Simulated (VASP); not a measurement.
## Rb: single point with LDA

Crystal: Rb.

```
CELL_PARAMETERS angstrom
2.52476 -4.45406 0.19276
2.58069 4.48600 0.01080
0.33876 -0.17292 8.44397
ATOMIC_POSITIONS crystal
Rb 0.86673 0.20026 0.73670
Rb 0.15121 0.81912 0.26653
```

* Program: VASP 6.6.1
* Task: single point
* Functional: LDA
* Potentials or basis: VASP PAW LDA potentials, release 64 (Rb_sv)
* Cutoff: 500 eV
* k mesh: 4 × 4 × 2
* Occupations: fermi-dirac, width 0.1 eV
* Spin: no spin polarisation
* Dipole correction: no
* Further INCAR settings: ALGO = Normal; EDIFF = 1e-06; NBANDS = 16

The pressure is -0.5 GPa. The largest force is 0.055 eV/Å and the band gap on the k mesh is zero (bands 9 and 10 overlap by 1.51 eV).

Forces in eV/Å, atoms in the order of the input:
```
Rb  -0.012 -0.003  0.053
Rb   0.012  0.003 -0.053
```

Stress tensor (GPa, compression positive):
```
-0.38  0.01 -0.05
 0.01 -0.40  0.01
-0.05  0.01 -0.63
```

Levels at points of the mesh, in eV from the Fermi level:
| k point | band 5 | band 6 | band 7 | band 8 | band 9 | band 10 | band 11 | band 12 | band 13 | band 14 |
| --- | --- | --- | --- | --- | --- | --- | --- | --- | --- | --- |
| (0.00, 0.00, 0.00) | -13.00 | -12.99 | -12.99 | -12.98 | -1.97 | 0.03 | 0.63 | 3.20 | 3.30 | 3.41 |
| (0.50, 0.00, 0.00) | -13.04 | -13.02 | -13.00 | -13.00 | -0.04 | 0.35 | 1.19 | 1.50 | 1.84 | 2.68 |
| (0.00, 0.50, 0.00) | -13.03 | -13.02 | -13.01 | -13.00 | -0.01 | 0.23 | 1.29 | 1.61 | 1.83 | 2.23 |
| (0.50, 0.50, 0.00) | -13.03 | -13.01 | -13.01 | -13.00 | -0.06 | 0.26 | 1.25 | 1.56 | 1.93 | 2.26 |
| (0.00, 0.00, 0.50) | -13.00 | -13.00 | -12.99 | -12.99 | -1.41 | -1.25 | 2.03 | 2.37 | 3.22 | 3.34 |
| (0.50, 0.00, 0.50) | -13.03 | -13.02 | -13.01 | -13.00 | 0.22 | 0.54 | 0.71 | 1.03 | 2.19 | 2.71 |
| (0.00, 0.50, 0.50) | -13.01 | -13.01 | -13.00 | -13.00 | 0.24 | 0.38 | 0.80 | 0.98 | 2.36 | 2.37 |
| (0.50, 0.50, 0.50) | -13.02 | -13.01 | -13.00 | -13.00 | 0.26 | 0.36 | 0.78 | 0.93 | 2.39 | 2.40 |

It took 68 s on 1 thread of Intel(R) Xeon(R) Processor (Emerald Rapids), with other jobs on the host, peak memory 0.25 GiB.

Caveat: the k points lie up to 0.37 Å⁻¹ apart, too coarse for converged energies and pressures of a metal.
